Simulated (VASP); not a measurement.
# SiGe in VASP: single point with PBE+D3(BJ)

Aim: the single point of SiGe with PBE+D3(BJ).

All numbers are computed with VASP 6.6.1; they aren't measurements. Logs are shortened: lines on timing, memory, paths and dates and some standing lists are left out, and cuts for length are marked.

## (1) The cell of the first run

The cell holds a slab with vacuum, 2 atoms: a = 3.901 Å, b = 3.901 Å, c = 18.485 Å, α = 90.00°, β = 90.00°, γ = 120.00°.

## (2) Single point, PBE+D3(BJ)

File INCAR:

```
SYSTEM = SiGe
PREC = Accurate
ENCUT = 410
EDIFF = 1E-6
ISMEAR = 0
SIGMA = 0.1
LREAL = .FALSE.
LASPH = .TRUE.
NELM = 120
ALGO = Normal
ISIF = 2
LWAVE = .FALSE.
LCHARG = .FALSE.
LDIPOL = .TRUE.
IDIPOL = 3
DIPOL = 0.5 0.5 0.459
GGA = PE
IVDW = 12
NBANDS = 16
GGA_COMPAT = .FALSE.
NELMDL = -8
```

File KPOINTS:

```
Automatic mesh
0
G
  9 9 1
  0 0 0
```

File POSCAR:

```
SiGe
1.0
    3.9009298307      0.0000000000      0.0000000000
   -1.9504649153      3.3783043318      0.0000000000
    0.0000000000      0.0000000000     18.4848148532
Si Ge
1 1
Direct
    0.0000000000      1.0000000000      0.4752449469
    0.3333333333      0.6666666667      0.4434345432
```

Potentials or basis: VASP PAW PBE potentials, release 64 (Si, Ge_d).

Started as:

```
$ cat potpaw_PBE.64/Si/POTCAR potpaw_PBE.64/Ge_d/POTCAR > POTCAR
$ mpirun -np 1 vasp_std > vasp.out
```

OUTCAR:

```text
SYSTEM = SiGe
   PREC = Accurate
   ENCUT = 410
   EDIFF = 1E-6
   ISMEAR = 0
   LREAL = .FALSE.
   LASPH = .TRUE.
   NELM = 120
   ISIF = 2
   GGA = PE
   IVDW = 12
   NELMDL = -8
 IVDW          = 12

 ion  position               nearest neighbor table
   1  0.000  0.000  0.475-   2 2.33   2 2.33   2 2.33
   2  0.333  0.667  0.443-   1 2.33   1 2.33   1 2.33

  LATTYP: Found a hexagonal cell.
 ALAT       =     3.9009298307
 C/A-ratio  =     4.7385663561

  Lattice vectors:

 A1 = (   3.9009298307,   0.0000000000,   0.0000000000)
 A2 = (  -1.9504649153,   3.3783043318,   0.0000000000)
 A3 = (   0.0000000000,   0.0000000000,  18.4848148532)

Analysis of symmetry for initial positions (statically):
=====================================================================
 Subroutine PRICEL returns:
 Original cell was already a primitive cell.

 Routine SETGRP: Setting up the symmetry group for a
 hexagonal supercell.

 Subroutine GETGRP returns: Found  6 space group operations
 (whereof  6 operations were pure point group operations)
 out of a pool of 24 trial point group operations.

The static configuration has the point symmetry C_3v.

Analysis of symmetry for dynamics (positions and initial velocities):
=====================================================================
 Subroutine PRICEL returns:
 Original cell was already a primitive cell.

 Routine SETGRP: Setting up the symmetry group for a
 hexagonal supercell.

 Subroutine GETGRP returns: Found  6 space group operations
 (whereof  6 operations were pure point group operations)
 out of a pool of 24 trial point group operations.

The dynamic configuration has the point symmetry C_3v.

 Subroutine INISYM returns: Found  6 space group operations
 (whereof  6 operations are pure point group operations),
 and found     1 'primitive' translations

----------------------------------------------------------------------------------------

                                     Primitive cell

  volume of cell :     243.6027

  direct lattice vectors                    reciprocal lattice vectors
     3.900929831  0.000000000  0.000000000     0.256349138  0.148003244  0.000000000
    -1.950464915  3.378304332  0.000000000     0.000000000  0.296006488  0.000000000
     0.000000000  0.000000000 18.484814853     0.000000000  0.000000000  0.054098459

  length of vectors
     3.900929831  3.900929831 18.484814853     0.296006488  0.296006488  0.054098459

  position of ions in fractional coordinates (direct lattice)
[... 74 lines left out ...]
   POTIM  = 0.5000    time-step for ionic-motion
   TEBEG  =    0.0;   TEEND  =   0.0 temperature during run
   PSTRESS=    0.0 pullay stress
   NELECT =      18.0000    total number of electrons
   NUPDOWN=      -1.0000    fix difference up-down
   EMIN   =  10.00;   EMAX   =-10.00  energy-range for DOS
   EFERMI =   0.00;   METHOD = LEGACY
   ISMEAR =     0;   SIGMA  =   0.10  broadening in eV -4-tet -1-fermi 0-gaus
   EFERMI_NEDOS =   21; number of points for ismear=-14 and -15
   IALGO  =     38    algorithm
   IMIX   =      4    mixing-type and parameters
     AMIX     =   0.40;   BMIX     =  1.00
     AMIX_MAG =   1.60;   BMIX_MAG =  1.00
  volume/ion in A,a.u.               =     121.80       821.96
  Fermi-wavevector in a.u.,A,eV,Ry     =   0.686971  1.298187  6.420984  0.471929
  Thomas-Fermi vector in A             =   1.767352
   LORBIT       =      0    0 simple, 1 ext, 2 COOP (PROOUT), +10 PAW based schemes
   GGA     = PE    functional components
   LHFCALC =     F    Hartree Fock is set to
   AEXX    =    0.0000 exact exchange contribution
   IVDW    =    12    specifies the selected vdW correction
   LEPSILON=     F    determine dielectric tensor
   LRPA    =     F    only Hartree local field effects (RPA)
 non-spin polarized calculation
 Gauss-broadening in eV      SIGMA  =   0.10
  energy-cutoff  :      410.00
  volume of cell :      243.60
 maximum number of plane-waves:      4639
 NGX is ok and might be reduce to    28
   NGX = 13   NGY = 13   NGZ = 61

 dipolmoment           0.000000      0.000000     -0.000003 electrons x Angstroem

 number of electron      17.9999996 magnetization

 dipolmoment           0.000000      0.000000      0.007111 electrons x Angstroem

 Free energy of the ion-electron system (eV)
  ---------------------------------------------------
  ext. energy  EPLUGINS =         0.00000000
  ---------------------------------------------------
  free energy    TOTEN  =        -8.75823718 eV

  energy without entropy =       -8.75545477  energy(sigma->0) =       -8.75684597

 E-fermi :  -2.7998     XC(G=0):  -2.4253

 val. band max:       -2.8034548372   @ k =   0.3333   0.3333   0.0000
 cond. band min:      -2.7961587049   @ k =   0.3333   0.3333   0.0000
 fundamental gap:      0.0072961323
 Fermi energy:        -2.7998067711

 k-point     1 :       0.0000    0.0000    0.0000
  band No.  band energies     occupation
      1     -27.1841      2.00000
      2     -27.1521      2.00000
      3     -27.1521      2.00000
      4     -27.1079      2.00000
      5     -27.1079      2.00000
      6     -14.1586      2.00000
[... 205 lines left out ...]
      3     -27.1534      2.00000
      4     -27.1051      2.00000
      5     -27.1012      2.00000
      6     -11.3247      2.00000
[... 8 lines left out ...]
     15       4.1822      0.00000
     16       4.4497      0.00000

------------------------ aborting loop because EDIFF is reached ----------------------------------------

 vacuum level on the upper side and lower side of the slab       (xc-potential included)        -0.077        -0.168

 Edisp (eV)   -0.34863

 E8    (eV) :    -0.1606

  FORCE on cell =-STRESS in cart. coord.  units (eV):
  Direction    XX          YY          ZZ          XY          YZ          ZX
  --------------------------------------------------------------------------------------
  -------------------------------------------------------------------------------------
  Total       0.29290     0.29290    -0.04573     0.00000     0.00000     0.00000
  in kB       1.92644     1.92644    -0.30078     0.00000     0.00000     0.00000
  external pressure =        1.18 kB  Pullay stress =        0.00 kB

 VOLUME and BASIS-vectors are now :
 -----------------------------------------------------------------------------
  energy-cutoff  :      410.00
  volume of cell :      243.60
      direct lattice vectors                 reciprocal lattice vectors
     3.900929831  0.000000000  0.000000000     0.256349138  0.148003244  0.000000000
    -1.950464915  3.378304332  0.000000000     0.000000000  0.296006488  0.000000000
     0.000000000  0.000000000 18.484814853     0.000000000  0.000000000  0.054098459

 POSITION                                       TOTAL-FORCE (eV/Angst)
 -----------------------------------------------------------------------------------
      0.00000      0.00000      8.78481        -0.000000     -0.000000      0.024459
     -0.00000      2.25220      8.19681         0.000000      0.000000     -0.024459
 -----------------------------------------------------------------------------------
    total drift:                                0.000002     -0.000002     -0.000607

  FREE ENERGIE OF THE ION-ELECTRON SYSTEM (eV)
  ---------------------------------------------------
  free  energy   TOTEN  =        -9.1068689069 eV

  energy  without entropy=       -9.1040864910  energy(sigma->0) =       -9.10547770

 vacuum level on the upper side and lower side of the slab         1.686         1.595
```

OSZICAR:

```text
N       E                     dE             d eps       ncg     rms          rms(c)
DAV:   1     0.839926677248E+02    0.83993E+02   -0.76630E+03   424   0.910E+02
DAV:   2     0.435167120225E+00   -0.83558E+02   -0.80040E+02   456   0.210E+02
DAV:   3    -0.863149625989E+01   -0.90667E+01   -0.90407E+01   544   0.797E+01
[... 16 lines left out ...]
DAV:  20    -0.875819110295E+01   -0.28390E-04   -0.14061E-06   384   0.371E-03    0.717E-04
DAV:  21    -0.875822362810E+01   -0.32525E-04   -0.25569E-06   392   0.340E-03    0.551E-04
DAV:  22    -0.875823160670E+01   -0.79786E-05   -0.15496E-07   336   0.135E-03    0.326E-04
DAV:  23    -0.875823658076E+01   -0.49741E-05   -0.22213E-07   328   0.124E-03    0.152E-04
DAV:  24    -0.875823718154E+01   -0.60078E-06   -0.17122E-08   344   0.585E-04
   1 F= -.91068689E+01 E0= -.91054777E+01  d E =-.278242E-02
```

It took 38 s on 1 thread of Intel Xeon 6975P-C (Granite Rapids), shared host; peak memory 0.3 GiB.

Results:

```
Free energy                : -9.1069 eV
Largest force              : 0.024 eV/Å
Dispersion energy per atom : -0.174 eV
```

Forces in eV/Å, atoms in the order of the input:
```
Si   0.000  0.000  0.024
Ge   0.000  0.000 -0.024
```

Levels at points of the mesh, in eV from the Fermi level:
```
           k point  band 5  band 6  band 7  band 8  band 9  band 10  band 11  band 12  band 13  band 14
(0.00, 0.00, 0.00)  -24.31  -11.36   -3.31   -0.77   -0.77     1.40     2.40     3.56     3.56     4.32
```
